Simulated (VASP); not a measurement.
# CuI (F-43m) in VASP: G0W0 quasiparticle levels with PBE

Aim: the G0W0 quasiparticle levels of CuI with PBE.

Everything below comes from runs of VASP 6.6.1. Logs are shortened: lines on timing, memory, paths and dates and some standing lists are left out, and cuts for length are marked.

### Step 1. The cell of the first run

It takes space group F-43m (No. 216, cubic). The conventional cell has a = 6.024 Å, b = 6.024 Å, c = 6.024 Å, α = 90.00°, β = 90.00°, γ = 90.00°. Within 3.4 Å of Cu (site symmetry -43m) lie 4 I at 2.61 Å. I (site symmetry -43m) has 4 Cu at 2.61 Å within 3.4 Å.

### Step 2. G0W0 quasiparticle levels, PBE

POSCAR

```
CuI
1.0
    0.0000000000      3.0120291112      3.0120291112
    3.0120291112      0.0000000000      3.0120291112
    3.0120291112      3.0120291112      0.0000000000
Cu I
1 1
Direct
    0.0000000000      0.0000000000      0.0000000000
    0.2500000000      0.2500000000      0.2500000000
```

INCAR.step1

```
SYSTEM = CuI
ALGO = Normal
EDIFF = 1E-8
ENCUT = 500
GGA = PE
ISMEAR = 0
LASPH = .True.
LCHARG = .False.
LREAL = .False.
LWAVE = .True.
NELM = 60
PREC = Accurate
SIGMA = 0.01
```

INCAR.step2

```
SYSTEM = CuI
ALGO = Exact
EDIFF = 1E-8
ENCUT = 500
GGA = PE
ISMEAR = 0
ISTART = 1
LASPH = .True.
LCHARG = .False.
LOPTICS = .True.
LREAL = .False.
LWAVE = .True.
NBANDS = 81
NELM = 1
PREC = Accurate
SIGMA = 0.01
```

INCAR.step3

```
SYSTEM = CuI
ALGO = EVGW0
EDIFF = 1E-8
ENCUT = 500
ENCUTGW = 150.0
GGA = PE
ISMEAR = 0
ISTART = 1
LASPH = .True.
LCHARG = .False.
LREAL = .False.
LWAVE = .False.
NBANDS = 81
NBANDSGW = 17
NELMGW = 1
NOMEGA = 96
OMEGAMAX = 20
PREC = Accurate
PRECFOCK = Fast
SIGMA = 0.01
```

KPOINTS

```
k-points
0
Gamma
  4 4 4
  0 0 0
```

Potentials or basis: VASP PAW PBE potentials, release 64 (Cu_GW, I_GW).

Command:

```console
cat potpaw_PBE.64/Cu_GW/POTCAR potpaw_PBE.64/I_GW/POTCAR > POTCAR
cp INCAR.step1 INCAR
mpirun -np 1 vasp_std > vasp.out
cp INCAR.step2 INCAR
mpirun -np 1 vasp_std > vasp.out
cp INCAR.step3 INCAR
mpirun -np 1 vasp_std > vasp.out
```

OUTCAR:

```text
SYSTEM = CuI
   EDIFF = 1E-8
   ENCUT = 500
   ENCUTGW = 150.0
   GGA = PE
   ISMEAR = 0
   ISTART = 1
   LASPH = .True.
   LREAL = .False.
   NELMGW = 1
   PREC = Accurate
   PRECFOCK = Fast

 ion  position               nearest neighbor table
   1  0.000  0.000  0.000-   2 2.61   2 2.61   2 2.61   2 2.61
   2  0.250  0.250  0.250-   1 2.61   1 2.61   1 2.61   1 2.61

  LATTYP: Found a face centered cubic cell.
 ALAT       =     6.0240582224

  Lattice vectors:

 A1 = (   0.0000000000,   3.0120291112,   3.0120291112)
 A2 = (   3.0120291112,   0.0000000000,   3.0120291112)
 A3 = (   3.0120291112,   3.0120291112,   0.0000000000)

Analysis of symmetry for initial positions (statically):
=====================================================================
 Subroutine PRICEL returns:
 Original cell was already a primitive cell.

 Routine SETGRP: Setting up the symmetry group for a
 face centered cubic supercell.

 Subroutine GETGRP returns: Found 24 space group operations
 (whereof 24 operations were pure point group operations)
 out of a pool of 48 trial point group operations.

The static configuration has the point symmetry T_d .

Analysis of symmetry for dynamics (positions and initial velocities):
=====================================================================
 Subroutine PRICEL returns:
 Original cell was already a primitive cell.

 Routine SETGRP: Setting up the symmetry group for a
 face centered cubic supercell.

 Subroutine GETGRP returns: Found 24 space group operations
 (whereof 24 operations were pure point group operations)
 out of a pool of 48 trial point group operations.

The dynamic configuration has the point symmetry T_d .

 Subroutine INISYM returns: Found 24 space group operations
 (whereof 24 operations are pure point group operations),
 and found     1 'primitive' translations

----------------------------------------------------------------------------------------

                                     Primitive cell

  volume of cell :      54.6522

  direct lattice vectors                    reciprocal lattice vectors
     0.000000000  3.012029111  3.012029111    -0.166001052  0.166001052  0.166001052
     3.012029111  0.000000000  3.012029111     0.166001052 -0.166001052  0.166001052
     3.012029111  3.012029111  0.000000000     0.166001052  0.166001052 -0.166001052

  length of vectors
     4.259652419  4.259652419  4.259652419     0.287522256  0.287522256  0.287522256

  position of ions in fractional coordinates (direct lattice)
     0.000000000  0.000000000  0.000000000
     0.250000000  0.250000000  0.250000000

  ion indices of the primitive-cell ions
   primitive index   ion index
                 1           1
                 2           2

----------------------------------------------------------------------------------------

 KPOINTS: k-points

Automatic generation of k-mesh.
 Grid dimensions read from file:
 generate k-points for:    4    4    4

 Generating k-lattice:

  Cartesian coordinates                     Fractional coordinates (reciprocal lattice)
    -0.041500263  0.041500263  0.041500263     0.250000000  0.000000000  0.000000000
     0.041500263 -0.041500263  0.041500263     0.000000000  0.250000000  0.000000000
     0.041500263  0.041500263 -0.041500263     0.000000000  0.000000000  0.250000000

  Length of vectors
     0.071880564  0.071880564  0.071880564

  Shift w.r.t. Gamma in fractional coordinates (k-lattice)
     0.000000000  0.000000000  0.000000000

 Subroutine IBZKPT returns following result:
 ===========================================

 Found      8 irreducible k-points:

 Following reciprocal coordinates:
            Coordinates               Weight
  0.000000  0.000000  0.000000      1.000000
  0.250000  0.000000  0.000000      8.000000
  0.500000  0.000000  0.000000      4.000000
  0.250000  0.250000  0.000000      6.000000
  0.500000  0.250000  0.000000     24.000000
 -0.250000  0.250000  0.000000     12.000000
  0.500000  0.500000  0.000000      3.000000
 -0.250000  0.500000  0.250000      6.000000
   k-points           NKPTS =      8   k-points in BZ     NKDIM =     64   number of bands    NBANDS=     81
   number of dos      NEDOS =    301   number of ions     NIONS =      2
   total plane-waves  NPLWV =  32768
   dimension x,y,z NGX =    32 NGY =   32 NGZ =   32
   dimension x,y,z NGXF=    64 NGYF=   64 NGZF=   64
   ions per type =               1   1
   NGX,Y,Z   is equivalent  to a cutoff of  12.49, 12.49, 12.49 a.u.
   NGXF,Y,Z  is equivalent  to a cutoff of  24.98, 24.98, 24.98 a.u.
 SYSTEM =  CuI
   PREC   = accura    normal or accurate (medium, high low for compatibility)
   ISTART =      1    job   : 0-new  1-cont  2-samecut
   ICHARG =      0    charge: 1-file 2-atom 10-const
   ISPIN  =      1    spin polarized calculation?
   LNONCOLLINEAR =      F non collinear calculations
   LSORBIT =      F    spin-orbit coupling
   LASPH  =      T    aspherical Exc in radial PAW
   ENCUT  =  500.0 eV  36.75 Ry    6.06 a.u.   7.77  7.77  7.77*2*pi/ulx,y,z
   NELM   =     60;   NELMIN=  2; NELMDL=  0     # of ELM steps
   EDIFF  = 0.1E-07   stopping-criterion for ELM
   LREAL  =      F    real-space projection
   EDIFFG = 0.1E-06   stopping-criterion for IOM
   NSW    =      0    number of steps for IOM
   IBRION =     -1    ionic relax: 0-MD 1-quasi-New 2-CG
   NFREE  =      0    steps in history (QN), initial steepest desc. (CG)
   ISIF   =      0    stress and relaxation
   ISYM   =      3    0-nonsym 1-usesym 2-fastsym
   POTIM  = 0.5000    time-step for ionic-motion
   TEBEG  =    0.0;   TEEND  =   0.0 temperature during run
   PSTRESS=    0.0 pullay stress
   NELECT =      18.0000    total number of electrons
   NUPDOWN=      -1.0000    fix difference up-down
   EMIN   =  10.00;   EMAX   =-10.00  energy-range for DOS
   EFERMI =   0.00;   METHOD = LEGACY
   ISMEAR =     0;   SIGMA  =   0.01  broadening in eV -4-tet -1-fermi 0-gaus
   EFERMI_NEDOS =   21; number of points for ismear=-14 and -15
   IALGO  =     38    algorithm
   IMIX   =      4    mixing-type and parameters
     AMIX     =   0.40;   BMIX     =  1.00
     AMIX_MAG =   1.60;   BMIX_MAG =  1.00
  volume/ion in A,a.u.               =      27.33       184.41
  Fermi-wavevector in a.u.,A,eV,Ry     =   1.130568  2.136463 17.390734  1.278183
  Thomas-Fermi vector in A             =   2.267264
   LORBIT       =      0    0 simple, 1 ext, 2 COOP (PROOUT), +10 PAW based schemes
   GGA     = PE    functional components
   LHFCALC =     T    Hartree Fock is set to
   PRECFOCK=fast      Normal, Fast or Accurate (Low or Medium for compatibility)
   ENCUT4O =  -1.0   cutoff for four orbital integrals eV
   NKREDX  =     1    reduce k-point grid by
   NKREDY  =     1    reduce k-point grid by
   NKREDZ  =     1    reduce k-point grid by
   AEXX    =    1.0000 exact exchange contribution
   HFSCREEN=    0.0000 screening length (either q_TF or 0.3 A-1)
   HFSCREENC=   0.0000 screening length for correlation (either q_TF or 0.3 A-1)
   ENCUTFOCK=  -1.0 apply spherical cutoff to Coloumb kernel
   IVDW    =     0    specifies the selected vdW correction
   LEPSILON=     F    determine dielectric tensor
   LRPA    =     F    only Hartree local field effects (RPA)
   LRPAFORCE           =     F    calculate RPA forces
   ENCUTGW             = 150.0    cutoff for response function in eV
   ENCUTGWSOFT         = 120.0    soft cutoff for Coulomb kernel in GW response function in eV
   ENCUTLF             =  -1.0    cutoff for local field effects
   NELMGW              =     1    number of iterations in solving QP/BSE equation
   NELMHF              =     1    number of iterations in the inner HF iteration
   NKREDLFX            =     1    NKREDLFY  =   1   NKREDLFZ  =   1
 non-spin polarized calculation
 Gauss-broadening in eV      SIGMA  =   0.01
  energy-cutoff  :      500.00
  volume of cell :       54.65
 maximum number of plane-waves:      1411
  NGX = 18; NGY = 18; NGZ = 18
   NGX = 15   NGY = 15   NGZ = 15
 maximum number of plane-waves:       259
 NGX is ok and might be reduce to    18

 QP shifts <psi_nk| G(iteration)W_0 |psi_nk>: iteration 1
 for sc-GW calculations column KS-energies equals QP-energies in previous step
 and V_xc(KS)=  KS-energies - (<T + V_ion + V_H > + <T+V_H+V_ion>^1  + <V_x>^1)

 k-point   1 :       0.0000    0.0000    0.0000
  band No.  KS-energies  QP-energies   sigma(KS)   V_xc(KS)     V^pw_x(r,r')   Z            occupation Imag(sigma)

      1      -9.9414     -10.4012     -12.6507     -11.9593     -19.0605       0.6649       2.0000       1.1505
      2       0.4445      -0.0937     -15.2160     -14.3945     -20.7767       0.6552       2.0000       0.2359
      3       0.4445      -0.0937     -15.2160     -14.3945     -20.7767       0.6552       2.0000       0.2359
      4       0.4445      -0.0937     -15.2160     -14.3945     -20.7767       0.6552       2.0000       0.2359
      5       2.2448       1.7531     -19.6566     -18.8724     -28.3426       0.6269       2.0000       0.2928
      6       2.2448       1.7531     -19.6566     -18.8724     -28.3426       0.6269       2.0000       0.2928
[... 9 lines left out ...]
     16      13.9291      14.3765      -9.8160     -10.4168      -5.3591       0.7446       0.0000      -0.2296
     17      15.0358      15.1394      -7.5147      -7.6530      -2.4452       0.7496       0.0000      -0.3552

 k-point   2 :       0.2500    0.0000    0.0000
  band No.  KS-energies  QP-energies   sigma(KS)   V_xc(KS)     V^pw_x(r,r')   Z            occupation Imag(sigma)

      1      -9.6706     -10.1102     -12.7727     -12.1198     -19.0890       0.6732       2.0000       1.1023
      2      -0.5650      -1.1947     -12.4991     -11.5852     -16.0798       0.6890       2.0000       0.1895
      3       0.4632      -0.0900     -14.9500     -14.1169     -20.1861       0.6641       2.0000       0.2202
      4       0.4632      -0.0900     -14.9500     -14.1169     -20.1861       0.6641       2.0000       0.2202
      5       2.2353       1.7467     -19.6117     -18.8312     -28.2945       0.6260       2.0000       0.2931
      6       2.2353       1.7467     -19.6117     -18.8312     -28.2945       0.6260       2.0000       0.2931
[... 9 lines left out ...]
     16      13.0965      13.2187      -7.2109      -7.3743      -2.3676       0.7478       0.0000      -0.2165
     17      16.0489      16.4013      -8.3147      -8.7897      -2.9437       0.7419       0.0000      -0.4296

 k-point   3 :       0.5000    0.0000    0.0000
  band No.  KS-energies  QP-energies   sigma(KS)   V_xc(KS)     V^pw_x(r,r')   Z            occupation Imag(sigma)
[... 85 lines left out ...]
      1      -9.1625      -9.5570     -13.0454     -12.4683     -19.1826       0.6836       2.0000       1.0012
      2      -1.5187      -2.1855     -11.6653     -10.7020     -14.9882       0.6922       2.0000       0.2236
      3       0.3438      -0.3109     -13.1079     -12.1775     -16.4751       0.7036       2.0000       0.1434
      4       0.3438      -0.3109     -13.1079     -12.1775     -16.4751       0.7036       2.0000       0.1434
      5       2.2159       1.7109     -18.7575     -17.9573     -27.0992       0.6311       2.0000       0.2822
      6       2.3040       1.8351     -18.8252     -18.0924     -26.7682       0.6399       2.0000       0.2701
[... 9 lines left out ...]
     16      16.5040      16.9329      -9.5625     -10.1368      -4.5230       0.7468       0.0000      -0.4174
     17      16.5040      16.9329      -9.5625     -10.1368      -4.5230       0.7468       0.0000      -0.4174

 k-point   8 :      -0.2500    0.5000    0.2500
  band No.  KS-energies  QP-energies   sigma(KS)   V_xc(KS)     V^pw_x(r,r')   Z            occupation Imag(sigma)

      1      -9.1585      -9.5481     -13.0423     -12.4754     -19.1898       0.6871       2.0000       1.0022
      2      -1.0394      -1.6784     -11.7390     -10.8303     -14.6450       0.7031       2.0000       0.1789
      3      -0.4593      -1.1593     -12.4289     -11.4217     -15.9858       0.6951       2.0000       0.1777
      4       0.2492      -0.4378     -12.5568     -11.5973     -15.5084       0.7160       2.0000       0.1283
      5       2.1814       1.7088     -19.5706     -18.8132     -28.3097       0.6241       2.0000       0.2971
      6       2.1898       1.6614     -18.1266     -17.2978     -26.0335       0.6375       2.0000       0.2700
[... 9 lines left out ...]
     16      16.2782      16.5358      -8.6379      -8.9858      -3.4643       0.7403       0.0000      -0.4246
     17      16.7432      17.3311      -9.1861      -9.9769      -3.8128       0.7434       0.0000      -0.4581
```

Run time: 4.7 min. Hardware: 1 thread of Intel Xeon 6975P-C (Granite Rapids), shared host; peak memory 0.6 GiB.

What came out:

```
Quasiparticle gap                                   : 2.16 eV
Least direct quasiparticle gap                      : 2.16 eV
Band gap of the starting levels on the mesh         : 1.16 eV
Least direct gap of the starting levels on the mesh : 1.16 eV
```

Caveat: the k points lie up to 0.45 Å⁻¹ apart; bands, screening cutoff and mesh are small and nothing is extrapolated, so the quasiparticle values aren't converged; spin-orbit coupling is left out, which moves the levels of the heavy elements.
